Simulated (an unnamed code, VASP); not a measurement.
**RbH3 in VASP and in the unnamed code**

INCAR

```
SYSTEM = RbH3
PREC = Accurate
ENCUT = 520
EDIFF = 1E-6
ISMEAR = 0
SIGMA = 0.1
LREAL = .False.
LASPH = .True.
NELM = 60
ALGO = Normal
ISIF = 2
LWAVE = .False.
LCHARG = .False.
GGA = PE
NBANDS = 14
```

File KPOINTS:

```
Automatic mesh
0
Gamma
  2 6 6
  0 0 0
```

Contents of POSCAR:

```
RbH3
1.0
    9.0498491600      0.0000000000      0.0000000000
    0.0000000000      2.2354114800      1.6274211600
    0.0000000000     -2.2354114800      1.6274211600
Rb H
1 3
Direct
    0.0000000000      0.9139817500      0.9139817500
    0.7526067800      0.6103886600      0.6103886600
    0.5000000000      0.8652409400      0.8652409400
    0.2473932200      0.6103886600      0.6103886600
```

Input for the unnamed code:

```yaml
crystal:
  lattice:
    - [9.04984916, 0.0, 0.0]
    - [0.0, 2.23541148, 1.62742116]
    - [0.0, -2.23541148, 1.62742116]
  atoms:
    - { symbol: Rb, position: [0.0, 0.91398175, 0.91398175] }
    - { symbol: H, position: [0.75260678, 0.61038866, 0.61038866] }
    - { symbol: H, position: [0.5, 0.86524094, 0.86524094] }
    - { symbol: H, position: [0.24739322, 0.61038866, 0.61038866] }
basis:
  ecutwfc: 420
kpoints:
  mp_grid: { grid: [2, 6, 6] }
hamiltonian:
  xc: pbe
scf:
  occupations: { method: gaussian, width: 0.1 }
  lower_state_search: "off"
output:
  forces: true
  stress: true
  eigenvalues: true
```

Alike in both runs: task single point; functional PBE; k mesh 2 × 6 × 6; occupations gaussian, width 0.1 eV; no spin polarisation.

```csv
,VASP,unnamed code
version,VASP 6.6.1,unnamed code
potentials or method,"VASP PAW PBE potentials, release 64 (Rb_sv, H)","scalar-relativistic, plane waves, PAW"
plane-wave cutoff (eV),520,420
valence electrons in the cell,12,12
```

The unnamed code gave:

- gap on the k mesh at the Fermi level (eV): none
- pressure (GPa): 5.9
- traceless stress, the component that is largest in VASP (GPa): -14.36
- rms of the force components (eV/Å): 0.322

Question: Which values does VASP return?

Answer: gap on the k mesh at the Fermi level (eV): none; pressure (GPa): 6.0; traceless stress, the component that is largest in VASP (GPa): -14.53; rms of the force components (eV/Å): 0.323.

Atom by atom the forces differ by 0.002 eV/Å (rms over components). A gap of «none» marks a metal or a gap that the smearing closes.

The k mesh is coarse, so the values compare programs but aren't converged.

Run times:

|  | VASP | unnamed code |
| --- | --- | --- |
| wall time | not given | 2.5 s |
| run on | 1 core | 1 thread |
| processor | Intel Xeon Platinum 8488C (Sapphire Rapids) | Arm Neoverse V1 |
| launch command | `mpirun -np 1 vasp_std > vasp.out` | `dft run input.yaml --threads 1 --pin off --max-ram 2048MiB --backend cpu --events-out ev --progress --plain --runs-dir out` |

Each time is that of a single run on a host shared with other jobs, which can slow it. A time includes anything else that the run computed. The unnamed code was a development build. These times show the scale of the cost.
